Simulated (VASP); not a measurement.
# AgPt3 in VASP: a series of runs, part 2 of 2

VASP 6.6.1. The steps go on from the part before.

## 4. Electric field gradients, LDA (zz strain of -1 %)

File INCAR:

```
PREC = Accurate ; ENCUT = 470
EDIFF = 1E-8 ; ISMEAR = -1
SIGMA = 0.08 ; LREAL = F
LASPH = T ; NELM = 120
ALGO = Normal ; ISIF = 2
LWAVE = F ; LCHARG = F
GGA = CA ; LEFG = T
NBANDS = 44 ; GGA_COMPAT = F
```

File KPOINTS:

```
Automatic mesh
0
Gamma
  9 9 9
```

File POSCAR:

```
AgPt3
1.0
    3.9000000000      0.0000000000      0.0000000000
    0.0000000000      3.9000000000      0.0000000000
    0.0000000000      0.0000000000      3.8610000000
Ag Pt
1 3
Direct
    0.0000000000      0.0000000000      0.0000000000
    0.0000000000      0.5000000000      0.5000000000
    0.5000000000      0.0000000000      0.5000000000
    0.5000000000      0.5000000000      0.0000000000
```

Potentials or basis: VASP PAW LDA potentials, release 64 (Ag_sv_GW, Pt_sv_GW).

Started as:

```bash
$ cat potpaw_LDA.64/Ag_sv_GW/POTCAR potpaw_LDA.64/Pt_sv_GW/POTCAR > POTCAR
$ mpirun -np 1 vasp_std > vasp.out
```

OUTCAR:

```text
PREC = Accurate
   ENCUT = 470
   EDIFF = 1E-8
   ISMEAR = -1
   LREAL = F
   LASPH = T
   NELM = 120
   ISIF = 2
   GGA = CA

 ion  position               nearest neighbor table
   1  0.000  0.000  0.000-   2 2.74   3 2.74   2 2.74   3 2.74   2 2.74   2 2.74   3 2.74   3 2.74
                             4 2.76   4 2.76   4 2.76   4 2.76
   2  0.000  0.500  0.500-   1 2.74   4 2.74   1 2.74   4 2.74   1 2.74   1 2.74   4 2.74   4 2.74
                             3 2.76   3 2.76   3 2.76   3 2.76
   3  0.500  0.000  0.500-   1 2.74   4 2.74   1 2.74   4 2.74   4 2.74   4 2.74   1 2.74   1 2.74
                             2 2.76   2 2.76   2 2.76   2 2.76
   4  0.500  0.500  0.000-   2 2.74   3 2.74   2 2.74   3 2.74   3 2.74   3 2.74   2 2.74   2 2.74
                             1 2.76   1 2.76   1 2.76   1 2.76

  LATTYP: Found a simple tetragonal cell.
 ALAT       =     3.9000000000
 C/A-ratio  =     0.9900000000

  Lattice vectors:

 A1 = (   3.9000000000,   0.0000000000,   0.0000000000)
 A2 = (   0.0000000000,   3.9000000000,   0.0000000000)
 A3 = (   0.0000000000,   0.0000000000,   3.8610000000)

Analysis of symmetry for initial positions (statically):
=====================================================================
 Subroutine PRICEL returns:
 Original cell was already a primitive cell.

 Routine SETGRP: Setting up the symmetry group for a
 simple tetragonal supercell.

 Subroutine GETGRP returns: Found 16 space group operations
 (whereof 16 operations were pure point group operations)
 out of a pool of 16 trial point group operations.

The static configuration has the point symmetry D_4h.

Analysis of symmetry for dynamics (positions and initial velocities):
=====================================================================
 Subroutine PRICEL returns:
 Original cell was already a primitive cell.

 Routine SETGRP: Setting up the symmetry group for a
 simple tetragonal supercell.

 Subroutine GETGRP returns: Found 16 space group operations
 (whereof 16 operations were pure point group operations)
 out of a pool of 16 trial point group operations.

The dynamic configuration has the point symmetry D_4h.

 Subroutine INISYM returns: Found 16 space group operations
 (whereof 16 operations are pure point group operations),
 and found     1 'primitive' translations

----------------------------------------------------------------------------------------

                                     Primitive cell

  volume of cell :      58.7258

  direct lattice vectors                    reciprocal lattice vectors
     3.900000000  0.000000000  0.000000000     0.256410256  0.000000000  0.000000000
     0.000000000  3.900000000  0.000000000     0.000000000  0.256410256  0.000000000
     0.000000000  0.000000000  3.861000000     0.000000000  0.000000000  0.259000259
[... 92 lines left out ...]
   IBRION =     -1    ionic relax: 0-MD 1-quasi-New 2-CG
   NFREE  =      0    steps in history (QN), initial steepest desc. (CG)
   ISIF   =      2    stress and relaxation
   ISYM   =      2    0-nonsym 1-usesym 2-fastsym
   POTIM  = 0.5000    time-step for ionic-motion
   TEBEG  =    0.0;   TEEND  =   0.0 temperature during run
   PSTRESS=    0.0 pullay stress
   NELECT =      73.0000    total number of electrons
   NUPDOWN=      -1.0000    fix difference up-down
   EMIN   =  10.00;   EMAX   =-10.00  energy-range for DOS
   EFERMI =   0.00;   METHOD = LEGACY
   ISMEAR =    -1;   SIGMA  =   0.08  broadening in eV -4-tet -1-fermi 0-gaus
   EFERMI_NEDOS =   21; number of points for ismear=-14 and -15
   IALGO  =     38    algorithm
   IMIX   =      4    mixing-type and parameters
     AMIX     =   0.40;   BMIX     =  1.00
     AMIX_MAG =   1.60;   BMIX_MAG =  1.00
  volume/ion in A,a.u.               =      14.68        99.08
  Fermi-wavevector in a.u.,A,eV,Ry     =   1.760244  3.326378 42.157075  3.098458
  Thomas-Fermi vector in A             =   2.829048
   LORBIT       =      0    0 simple, 1 ext, 2 COOP (PROOUT), +10 PAW based schemes
   GGA     = CA    functional components
   LHFCALC =     F    Hartree Fock is set to
   AEXX    =    0.0000 exact exchange contribution
   IVDW    =     0    specifies the selected vdW correction
   LEPSILON=     F    determine dielectric tensor
   LRPA    =     F    only Hartree local field effects (RPA)
 non-spin polarized calculation
  energy-cutoff  :      470.00
  volume of cell :       58.73
 maximum number of plane-waves:      1378
 NGX is ok and might be reduce to    28

 number of electron      73.0000030 magnetization

 Free energy of the ion-electron system (eV)
  ---------------------------------------------------
  ext. energy  EPLUGINS =         0.00000000
  ---------------------------------------------------
  free energy    TOTEN  =       -23.57727428 eV

  energy without entropy =      -23.50762182  energy(sigma->0) =      -23.54244805

 E-fermi :  10.1707     XC(G=0): -14.3838

 val. band max:       10.1680771449   @ k =   0.2222   0.1111   0.4444
 cond. band min:      10.1741850854   @ k =   0.4444   0.2222   0.1111
 fundamental gap:      0.0061079405
 Fermi energy:        10.1707166781

 k-point     1 :       0.0000    0.0000    0.0000
  band No.  band energies     occupation
      1     -87.8283      2.00000
      2     -87.7909      2.00000
      3     -87.7891      2.00000
      4     -81.1647      2.00000
      5     -44.9495      2.00000
      6     -44.9465      2.00000
[... 1117 lines left out ...]
     43      20.9991      0.00000
     44      21.1112      0.00000

 [... further k-points ...]
[... 5 lines left out ...]
  --------------------------------------------------------------------------------------
  -------------------------------------------------------------------------------------
  Total        0.5031650      0.5031650      0.9232665      0.0000000      0.0000000      0.0000000
  in kB       13.7275157     13.7275157     25.1888686      0.0000000      0.0000000      0.0000000
  external PRESSURE =      17.5479667 kB  Pullay stress =       0.0000000 kB

 VOLUME and BASIS-vectors are now :
 -----------------------------------------------------------------------------
  energy-cutoff  :      470.00
  volume of cell :       58.73
      direct lattice vectors                 reciprocal lattice vectors
     3.900000000  0.000000000  0.000000000     0.256410256  0.000000000  0.000000000
     0.000000000  3.900000000  0.000000000     0.000000000  0.256410256  0.000000000
     0.000000000  0.000000000  3.861000000     0.000000000  0.000000000  0.259000259

 POSITION                                       TOTAL-FORCE (eV/Angst)
 -----------------------------------------------------------------------------------
      0.00000      0.00000      0.00000         0.000000      0.000000      0.000000
      0.00000      1.95000      1.93050         0.000000      0.000000      0.000000
      1.95000      0.00000      1.93050         0.000000      0.000000      0.000000
      1.95000      1.95000      0.00000         0.000000      0.000000      0.000000
 -----------------------------------------------------------------------------------
    total drift:                                0.000000      0.000000      0.000000

  FREE ENERGIE OF THE ION-ELECTRON SYSTEM (eV)
  ---------------------------------------------------
  free  energy   TOTEN  =       -23.5772742825 eV

  energy  without entropy=      -23.5076218221  energy(sigma->0) =      -23.54244805

 Electric field gradients (V/A^2)
---------------------------------------------------------------------
 ion       V_xx      V_yy      V_zz      V_xy      V_xz      V_yz
---------------------------------------------------------------------
   1       0.349     0.349    -0.699     0.000     0.000    -0.000
   2     -20.172    11.990     8.181     0.000     0.000     0.000
   3      11.990   -20.172     8.181    -0.000    -0.000     0.000
   4      12.026    12.026   -24.051     0.000    -0.000     0.000
---------------------------------------------------------------------

 Electric field gradients after diagonalization (V/A^2)
 (convention: |V_zz| > |V_xx| > |V_yy|)
----------------------------------------------------------------------
 ion       V_xx      V_yy      V_zz     asymmetry (V_yy - V_xx)/ V_zz
----------------------------------------------------------------------
   1       0.349     0.349    -0.699       0.000
   2      11.990     8.181   -20.172       0.189
   3      11.990     8.181   -20.172       0.189
   4      12.026    12.026   -24.051       0.000
----------------------------------------------------------------------

           NMR quadrupolar parameters

 Cq : quadrupolar parameter    Cq=e*Q*V_zz/h
 eta: asymmetry parameters     (V_yy - V_xx)/ V_zz
 Q  : nuclear electric quadrupole moment in mb (millibarn)
----------------------------------------------------------------------
 ion       Cq(MHz)       eta       Q (mb)
----------------------------------------------------------------------
   1      -0.002       0.000       1.000
   2      -0.049       0.189       1.000
   3      -0.049       0.189       1.000
   4      -0.058       0.000       1.000
----------------------------------------------------------------------
```

OSZICAR:

```text
N       E                     dE             d eps       ncg     rms          rms(c)
DAV:   1     0.118706214109E+04    0.11871E+04   -0.47066E+04  7540   0.182E+03
DAV:   2     0.631419930580E+02   -0.11239E+04   -0.10810E+04  6720   0.760E+02
DAV:   3    -0.250837902572E+02   -0.88226E+02   -0.84686E+02 10352   0.215E+02
DAV:   4    -0.284246385216E+02   -0.33408E+01   -0.32631E+01  7952   0.353E+01
DAV:   5    -0.285392055048E+02   -0.11457E+00   -0.11410E+00  9308   0.794E+00    0.125E+02
DAV:   6    -0.240752535239E+02    0.44640E+01   -0.18275E+01  8996   0.646E+01    0.631E+01
DAV:   7    -0.242797757939E+02   -0.20452E+00   -0.76206E+00  9892   0.521E+01    0.168E+01
DAV:   8    -0.235942066119E+02    0.68557E+00   -0.41974E+00  9920   0.452E+01    0.818E+00
DAV:   9    -0.235815884541E+02    0.12618E-01   -0.35345E-01  8984   0.861E+00    0.763E-01
DAV:  10    -0.235776039284E+02    0.39845E-02   -0.23260E-02  9576   0.182E+00    0.332E-01
DAV:  11    -0.235774309572E+02    0.17297E-03   -0.29071E-03  7680   0.562E-01    0.258E-01
DAV:  12    -0.235772901587E+02    0.14080E-03   -0.38408E-04  9792   0.314E-01    0.110E-01
DAV:  13    -0.235772789002E+02    0.11258E-04   -0.17534E-04  9660   0.200E-01    0.571E-02
DAV:  14    -0.235772751292E+02    0.37710E-05   -0.23253E-05  9232   0.540E-02    0.258E-02
DAV:  15    -0.235772743450E+02    0.78418E-06   -0.24656E-06  9892   0.255E-02    0.581E-03
DAV:  16    -0.235772742831E+02    0.61909E-07   -0.60381E-07 10128   0.861E-03    0.196E-03
DAV:  17    -0.235772742825E+02    0.57662E-09   -0.20062E-08  4808   0.175E-03
   1 F= -.23577274E+02 E0= -.23542448E+02  d E =-.696525E-01
```

stdout:

```text
POSCAR found type information on POSCAR AgPt
 POSCAR found :  2 types and       4 ions
 scaLAPACK will be used
 LDA part: xc-table for (Slater(with rela. corr.)+CA(PZ))
 , standard interpolation
 POSCAR, INCAR and KPOINTS ok, starting setup
 FFT: planning ... GRIDC
 FFT: planning ... GRID_SOFT
 FFT: planning ... GRID
 WAVECAR not read
 entering main loop
ion   1

ion   2

ion   3

ion   4
```

Wall time 3.2 min (1 thread of Intel Xeon Platinum 8259CL at 2.50GHz (Skylake/Cascade Lake), shared host); peak memory 0.27 GiB.

What came out:

```yaml
Free_energy: -23.5773 eV
Pressure: 1.8 GPa
Band_gap_on_the_k_mesh: zero (an odd number of electrons rules out a gap without spin polarisation)
Largest_electric_field_gradient_by_atom: Ag -0.7; Pt -20.2, -24.1 (each value once) V/Å²
```

Electric field gradients, principal values (V/Å²):
```
atom   least  middle  greatest (by size)
1 Ag   0.349   0.349              -0.699
2 Pt   8.181  11.990             -20.172
3 Pt   8.181  11.990             -20.172
4 Pt  12.026  12.026             -24.051
```

Caveat: the cell differs from its parent crystal (zz strain of -1 %); without QUAD_EFG the Cq values of the log hold for a quadrupole moment of 1 mb, not for the nuclei; spin-orbit coupling is left out, which moves the levels of the heavy elements.

## 5. Overview

| cell | gap on the mesh (eV) | pressure (GPa) |
| --- | --- | --- |
| a = 3.913 Å, 4 atoms | none | -3.7 |
| a = 3.900 Å, angles 89.4°, 4 atoms | none | -1.0 |
| a = 3.900, b = 3.900, c = 3.861 Å, 4 atoms | none | 1.8 |

Alike in all rows: task electric field gradients; level LDA; potentials or basis VASP PAW LDA potentials, release 64 (Ag_sv_GW, Pt_sv_GW); no spin polarisation; k mesh 9 × 9 × 9; cutoff (eV) 470; smearing fermi-dirac 0.08 eV.

Caveats: spin-orbit coupling is left out, which moves the levels of the heavy elements; the cell stands under tension (at least some runs).

Total energies depend on the potentials used, so only differences within one code and one set of settings carry meaning.

The gap in the log of VASP goes by the Fermi energy; the results here count the filled bands.